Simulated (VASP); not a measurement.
# SrMg2Te2 in VASP: single point with PBE

Aim: the single point of SrMg2Te2 with PBE.

All numbers are computed with VASP 6.6.1; they aren't measurements. Logs are shortened: lines on timing, memory, paths and dates and some standing lists are left out, and cuts for length are marked.

## Step 1: The cell of the first run

The typed cell holds 5 atoms: a = 4.899 Å, b = 4.899 Å, c = 8.162 Å, α = 90.00°, β = 90.00°, γ = 120.00°.

## Step 2: Single point, PBE

File POSCAR:

```
SrMg2Te2
1.0
    4.8992030000      0.0000000000      0.0000000000
   -2.4496020000      4.2428350000      0.0000000000
    0.0000000000      0.0000000000      8.1618640000
Mg Te Sr
2 2 1
Direct
    0.3333000000      0.6667000000      0.6286000000
    0.6667000000      0.3333000000      0.3714000000
    0.3333000000      0.6667000000      0.2571000000
    0.6667000000      0.3333000000      0.7429000000
    0.0000000000      0.0000000000      0.0000000000
```

File INCAR.step1:

```
PREC     = Accurate       # precision mode
ENCUT    = 520            # plane-wave cutoff, eV
EDIFF    = 1E-6           # SCF threshold, eV
ISMEAR   = 1              # smearing method
SIGMA    = 0.0444         # smearing width, eV
LREAL    = False          # projectors in reciprocal space
LASPH    = True           # aspherical terms in the spheres
NELM     = 80             # most SCF steps
ALGO     = Normal         # electronic algorithm
ISIF     = 2              # what is computed and relaxed
LWAVE    = False          # write WAVECAR
LCHARG   = True           # write CHGCAR
GGA      = PE             # functional
NBANDS   = 21             # bands
```

File KPOINTS.step1:

```
Automatic mesh
0
Gamma
  8 8 4
```

File INCAR.step2:

```
PREC     = Accurate       # precision mode
ENCUT    = 520            # plane-wave cutoff, eV
EDIFF    = 1E-6           # SCF threshold, eV
ISMEAR   = -5             # smearing method
SIGMA    = 0.0444         # smearing width, eV
LREAL    = False          # projectors in reciprocal space
LASPH    = True           # aspherical terms in the spheres
NELM     = 80             # most SCF steps
ALGO     = Normal         # electronic algorithm
ISIF     = 2              # what is computed and relaxed
LWAVE    = False          # write WAVECAR
LCHARG   = False          # write CHGCAR
GGA      = PE             # functional
LORBIT   = 11             # projections on sites
NBANDS   = 21             # bands
NEDOS    = 2001           # points of the DOS
ICHARG   = 11             # starting density
```

File KPOINTS.step2:

```
Automatic mesh
0
Gamma
  12 12 6
```

Potentials or basis: VASP PAW PBE potentials, release 64 (Mg, Te, Sr_sv).

On the command line:

```console
$ cat potpaw_PBE.64/Mg/POTCAR potpaw_PBE.64/Te/POTCAR potpaw_PBE.64/Sr_sv/POTCAR > POTCAR
$ cp INCAR.step1 INCAR
$ cp KPOINTS.step1 KPOINTS
$ mpirun -np 1 vasp_std > vasp.out
$ cp INCAR.step2 INCAR
$ cp KPOINTS.step2 KPOINTS
$ mpirun -np 1 vasp_std > vasp.out
```

OUTCAR:

```text
PREC = Accurate
   ENCUT = 520
   EDIFF = 1E-6
   ISMEAR = -5
   LREAL = False
   LASPH = True
   NELM = 80
   ISIF = 2
   GGA = PE
   LORBIT = 11
   ICHARG = 11

 ion  position               nearest neighbor table
   1  0.333  0.667  0.629-   4 2.98   4 2.98   4 2.98   3 3.03   2 3.52   2 3.52   2 3.52   5 4.15
                             5 4.15   5 4.15
   2  0.667  0.333  0.371-   3 2.98   3 2.98   3 2.98   4 3.03   1 3.52   1 3.52   1 3.52   5 4.15
                             5 4.15   5 4.15
   3  0.333  0.667  0.257-   2 2.98   2 2.98   2 2.98   1 3.03   5 3.52   5 3.52   5 3.52
   4  0.667  0.333  0.743-   1 2.98   1 2.98   1 2.98   2 3.03   5 3.52   5 3.52   5 3.52
   5  0.000  0.000  0.000-   3 3.52   4 3.52   4 3.52   3 3.52   4 3.52   3 3.52   1 4.15   2 4.15
                             1 4.15   2 4.15   2 4.15   1 4.15

  LATTYP: Found a hexagonal cell.
 ALAT       =     4.8992030000
 C/A-ratio  =     1.6659575037

  Lattice vectors:

 A1 = (   4.8992030000,   0.0000000000,   0.0000000000)
 A2 = (  -2.4496020000,   4.2428350000,   0.0000000000)
 A3 = (   0.0000000000,   0.0000000000,   8.1618640000)

Analysis of symmetry for initial positions (statically):
=====================================================================
 Subroutine PRICEL returns:
 Original cell was already a primitive cell.

 Routine SETGRP: Setting up the symmetry group for a
 hexagonal supercell.

 Subroutine GETGRP returns: Found  4 space group operations
 (whereof  4 operations were pure point group operations)
 out of a pool of 24 trial point group operations.

The static configuration has the point symmetry C_2h.

Analysis of symmetry for dynamics (positions and initial velocities):
=====================================================================
 Subroutine PRICEL returns:
 Original cell was already a primitive cell.

 Routine SETGRP: Setting up the symmetry group for a
 hexagonal supercell.

 Subroutine GETGRP returns: Found  4 space group operations
 (whereof  4 operations were pure point group operations)
 out of a pool of 24 trial point group operations.

The dynamic configuration has the point symmetry C_2h.

 Subroutine INISYM returns: Found  4 space group operations
 (whereof  4 operations are pure point group operations),
 and found     1 'primitive' translations

----------------------------------------------------------------------------------------

                                     Primitive cell

  volume of cell :     169.6567

  direct lattice vectors                    reciprocal lattice vectors
     4.899203000  0.000000000  0.000000000     0.204114833  0.117845757  0.000000000
    -2.449602000  4.242835000  0.000000000     0.000000000  0.235691466  0.000000000
     0.000000000  0.000000000  8.161864000     0.000000000  0.000000000  0.122521032

  length of vectors
     4.899203000  4.899203894  8.161864000     0.235691509  0.235691466  0.122521032

  position of ions in fractional coordinates (direct lattice)
     0.333300000  0.666700000  0.628600000
     0.666700000  0.333300000  0.371400000
     0.333300000  0.666700000  0.257100000
     0.666700000  0.333300000  0.742900000
     0.000000000  0.000000000  0.000000000

  ion indices of the primitive-cell ions
   primitive index   ion index
                 1           1
                 2           2
                 3           3
                 4           4
                 5           5

----------------------------------------------------------------------------------------

 KPOINTS: Automatic mesh

Automatic generation of k-mesh.
 Grid dimensions read from file:
 generate k-points for:   12   12    6

 Generating k-lattice:

  Cartesian coordinates                     Fractional coordinates (reciprocal lattice)
     0.017009569  0.009820480  0.000000000     0.083333333  0.000000000  0.000000000
     0.000000000  0.019640955  0.000000000     0.000000000  0.083333333  0.000000000
     0.000000000  0.000000000  0.020420172     0.000000000  0.000000000  0.166666667

  Length of vectors
     0.019640959  0.019640955  0.020420172

  Shift w.r.t. Gamma in fractional coordinates (k-lattice)
     0.000000000  0.000000000  0.000000000

 TETIRR: Found   1296 inequivalent tetrahedra from     5184

 Subroutine IBZKPT returns following result:
 ===========================================

 Found    242 irreducible k-points:

 Following reciprocal coordinates:
            Coordinates               Weight
  0.000000  0.000000  0.000000      1.000000
  0.083333  0.000000  0.000000      4.000000
 -0.083333  0.083333  0.000000      2.000000
  0.166667 -0.000000  0.000000      4.000000
 -0.166667  0.166667  0.000000      2.000000
  0.250000 -0.000000  0.000000      4.000000
[... 16 lines left out ...]
 -0.083333  0.416667  0.000000      4.000000
 -0.416667  0.333333  0.000000      4.000000
 [... further k-points ...]
   k-points           NKPTS =    242   k-points in BZ     NKDIM =    242   number of bands    NBANDS=     21
   number of dos      NEDOS =   2001   number of ions     NIONS =      5
   total plane-waves  NPLWV =  82944
   dimension x,y,z NGX =    36 NGY =   36 NGZ =   64
   dimension x,y,z NGXF=    72 NGYF=   72 NGZF=  128
   ions per type =               2   2   1
   NGX,Y,Z   is equivalent  to a cutoff of  12.22, 12.22, 13.04 a.u.
   NGXF,Y,Z  is equivalent  to a cutoff of  24.43, 24.43, 26.07 a.u.
 SYSTEM =  unknown system
   PREC   = accura    normal or accurate (medium, high low for compatibility)
   ISTART =      0    job   : 0-new  1-cont  2-samecut
   ICHARG =     11    charge: 1-file 2-atom 10-const
   ISPIN  =      1    spin polarized calculation?
   LNONCOLLINEAR =      F non collinear calculations
   LSORBIT =      F    spin-orbit coupling
   LASPH  =      T    aspherical Exc in radial PAW
   ENCUT  =  520.0 eV  38.22 Ry    6.18 a.u.   9.11  9.11 15.18*2*pi/ulx,y,z
   NELM   =     80;   NELMIN=  2; NELMDL=  0     # of ELM steps
   EDIFF  = 0.1E-05   stopping-criterion for ELM
   LREAL  =      F    real-space projection
   EDIFFG = 0.1E-04   stopping-criterion for IOM
   NSW    =      0    number of steps for IOM
   IBRION =     -1    ionic relax: 0-MD 1-quasi-New 2-CG
   NFREE  =      0    steps in history (QN), initial steepest desc. (CG)
   ISIF   =      2    stress and relaxation
   ISYM   =      2    0-nonsym 1-usesym 2-fastsym
   POTIM  = 0.5000    time-step for ionic-motion
   TEBEG  =    0.0;   TEEND  =   0.0 temperature during run
   PSTRESS=    0.0 pullay stress
   NELECT =      26.0000    total number of electrons
   NUPDOWN=      -1.0000    fix difference up-down
   EMIN   =  10.00;   EMAX   =-10.00  energy-range for DOS
   EFERMI =   0.00;   METHOD = LEGACY
   ISMEAR =    -5;   SIGMA  =   0.04  broadening in eV -4-tet -1-fermi 0-gaus
   EFERMI_NEDOS =   21; number of points for ismear=-14 and -15
   IALGO  =     38    algorithm
   IMIX   =      4    mixing-type and parameters
     AMIX     =   0.40;   BMIX     =  1.00
     AMIX_MAG =   1.60;   BMIX_MAG =  1.00
  volume/ion in A,a.u.               =      33.93       228.98
  Fermi-wavevector in a.u.,A,eV,Ry     =   0.876077  1.655546 10.442621  0.767511
  Thomas-Fermi vector in A             =   1.995837
   LORBIT       =     11    0 simple, 1 ext, 2 COOP (PROOUT), +10 PAW based schemes
   GGA     = PE    functional components
   LHFCALC =     F    Hartree Fock is set to
   AEXX    =    0.0000 exact exchange contribution
   IVDW    =     0    specifies the selected vdW correction
   LEPSILON=     F    determine dielectric tensor
   LRPA    =     F    only Hartree local field effects (RPA)
 non-spin polarized calculation
 Fermi weights with tetrahedron method with Bloechl corrections
  energy-cutoff  :      520.00
  volume of cell :      169.66
 maximum number of plane-waves:      4620

 number of electron      25.9999999 magnetization

 Free energy of the ion-electron system (eV)
  ---------------------------------------------------
  ext. energy  EPLUGINS =         0.00000000
  ---------------------------------------------------
  free energy    TOTEN  =       -14.02462674 eV

  energy without entropy =      -14.02462674  energy(sigma->0) =      -14.02462674

 E-fermi :   4.5576     XC(G=0):  -8.2525

 val. band max:        4.5621069772   @ k =   0.0833   0.0833   0.5000
 cond. band min:       4.3944182862   @ k =   0.5000   0.5000   0.5000
 fundamental gap:     -0.1676886910
 Fermi energy:         4.5576138401

 k-point     1 :       0.0000    0.0000    0.0000
  band No.  band energies     occupation
      1     -32.5394      2.00000
      2     -14.5608      2.00000
      3     -14.5148      2.00000
      4     -14.5147      2.00000
      5      -8.1331      2.00000
      6      -7.7115      2.00000
[... 13 lines left out ...]
     20       6.5714      0.00000
     21       6.5720      0.00000

 k-point     2 :       0.0833    0.0000    0.0000
  band No.  band energies     occupation
      1     -32.5393      2.00000
      2     -14.5597      2.00000
      3     -14.5181      2.00000
      4     -14.5154      2.00000
      5      -8.1103      2.00000
      6      -7.7052      2.00000
[... 13 lines left out ...]
     20       6.5083      0.00000
     21       6.7969      0.00000

 k-point     3 :      -0.0833    0.0833    0.0000
  band No.  band energies     occupation
      1     -32.5393      2.00000
      2     -14.5597      2.00000
      3     -14.5181      2.00000
      4     -14.5154      2.00000
      5      -8.1103      2.00000
      6      -7.7052      2.00000
[... 13 lines left out ...]
     20       6.5082      0.00000
     21       6.7973      0.00000

 k-point     4 :       0.1667   -0.0000    0.0000
  band No.  band energies     occupation
      1     -32.5391      2.00000
      2     -14.5569      2.00000
      3     -14.5273      2.00000
      4     -14.5173      2.00000
      5      -8.0461      2.00000
      6      -7.6883      2.00000
[... 13 lines left out ...]
     20       6.5358      0.00000
     21       7.2942      0.00000

 k-point     5 :      -0.1667    0.1667    0.0000
  band No.  band energies     occupation
      1     -32.5391      2.00000
      2     -14.5569      2.00000
      3     -14.5273      2.00000
      4     -14.5173      2.00000
      5      -8.0461      2.00000
      6      -7.6883      2.00000
[... 13 lines left out ...]
     20       6.5357      0.00000
     21       7.2948      0.00000
[... 382 lines left out ...]
     20       7.1542      0.00000
     21       7.3952      0.00000

 k-point    22 :       0.3333    0.0833    0.0000
  band No.  band energies     occupation
      1     -32.5382      2.00000
      2     -14.5572      2.00000
      3     -14.5466      2.00000
      4     -14.5254      2.00000
      5      -7.7927      2.00000
      6      -7.6456      2.00000
[... 13 lines left out ...]
     20       7.4273      0.00000
     21       7.7314      0.00000

 k-point    23 :      -0.0833    0.4167    0.0000
  band No.  band energies     occupation
      1     -32.5382      2.00000
      2     -14.5572      2.00000
      3     -14.5466      2.00000
      4     -14.5254      2.00000
      5      -7.7927      2.00000
      6      -7.6456      2.00000
[... 13 lines left out ...]
     20       7.4275      0.00000
     21       7.7344      0.00000

 k-point    24 :      -0.4167    0.3333    0.0000
  band No.  band energies     occupation
      1     -32.5382      2.00000
      2     -14.5572      2.00000
      3     -14.5466      2.00000
      4     -14.5254      2.00000
      5      -7.7927      2.00000
      6      -7.6456      2.00000
[... 13 lines left out ...]
     20       7.4273      0.00000
     21       7.7480      0.00000

 [... further k-points ...]
[... 5 lines left out ...]
  --------------------------------------------------------------------------------------
  -------------------------------------------------------------------------------------
  Total       -0.0257486     -0.0201870     -2.3756930      0.0048165      0.0019598     -0.0033944
  in kB       -0.2431602     -0.1906385    -22.4352014      0.0454852      0.0185073     -0.0320558
  external PRESSURE =      -7.6230000 kB  Pullay stress =       0.0000000 kB

 VOLUME and BASIS-vectors are now :
 -----------------------------------------------------------------------------
  energy-cutoff  :      520.00
  volume of cell :      169.66
      direct lattice vectors                 reciprocal lattice vectors
     4.899203000  0.000000000  0.000000000     0.204114833  0.117845757  0.000000000
    -2.449602000  4.242835000  0.000000000     0.000000000  0.235691466  0.000000000
     0.000000000  0.000000000  8.161864000     0.000000000  0.000000000  0.122521032

 POSITION                                       TOTAL-FORCE (eV/Angst)
 -----------------------------------------------------------------------------------
     -0.00025      2.82870      5.13055         0.002820     -0.001628      0.171723
      2.44985      1.41414      3.03132        -0.002820      0.001628     -0.171723
     -0.00025      2.82870      2.09842         0.000711     -0.000410      0.219778
      2.44985      1.41414      6.06345        -0.000711      0.000410     -0.219778
      0.00000      0.00000      0.00000         0.000000     -0.000000      0.000000
 -----------------------------------------------------------------------------------
    total drift:                                0.000000     -0.000000     -0.000000

  FREE ENERGIE OF THE ION-ELECTRON SYSTEM (eV)
  ---------------------------------------------------
  free  energy   TOTEN  =       -14.0246267425 eV

  energy  without entropy=      -14.0246267425  energy(sigma->0) =      -14.02462674

 total charge

# of ion       s       p       d       tot
------------------------------------------
    1        0.201   0.096   0.016   0.313
    2        0.201   0.096   0.016   0.313
    3        1.382   2.016   0.026   3.423
    4        1.382   2.016   0.026   3.423
    5        2.013   5.741   0.190   7.944
--------------------------------------------------
tot          5.179   9.966   0.273  15.418
```

It took 5 min on 1 thread of AMD EPYC 9R45 (Zen 5), shared host; peak memory 0.97 GiB.

Results:

```yaml
Valence_electrons_inside_the_program's_atomic_spheres: Mg 0.31; Te 3.42; Sr 7.94
```

Levels at points of the mesh, in eV from the Fermi level:
| k point | band 10 | band 11 | band 12 | band 13 | band 14 | band 15 | band 16 | band 17 |
| --- | --- | --- | --- | --- | --- | --- | --- | --- |
| (0.00, 0.00, 0.00) | -3.12 | -3.11 | -3.11 | -1.52 | -0.84 | 0.76 | 1.13 | 1.13 |
| (0.50, 0.00, 0.00) | -4.03 | -4.03 | -3.69 | -0.75 | 0.26 | 0.45 | 2.10 | 2.11 |
| (0.50, 0.50, 0.00) | -4.03 | -4.03 | -3.69 | -0.75 | 0.26 | 0.45 | 2.10 | 2.11 |
| (0.00, 0.00, 0.50) | -3.44 | -3.41 | -3.41 | -0.81 | -0.36 | 1.01 | 1.01 | 1.45 |
| (0.50, 0.00, 0.50) | -4.10 | -3.62 | -3.59 | -0.24 | -0.24 | -0.16 | 0.44 | 1.71 |
| (0.50, 0.50, 0.50) | -4.10 | -3.62 | -3.59 | -0.24 | -0.24 | -0.16 | 0.44 | 1.71 |

Caveat: spin-orbit coupling is left out, which moves the levels of the heavy elements.
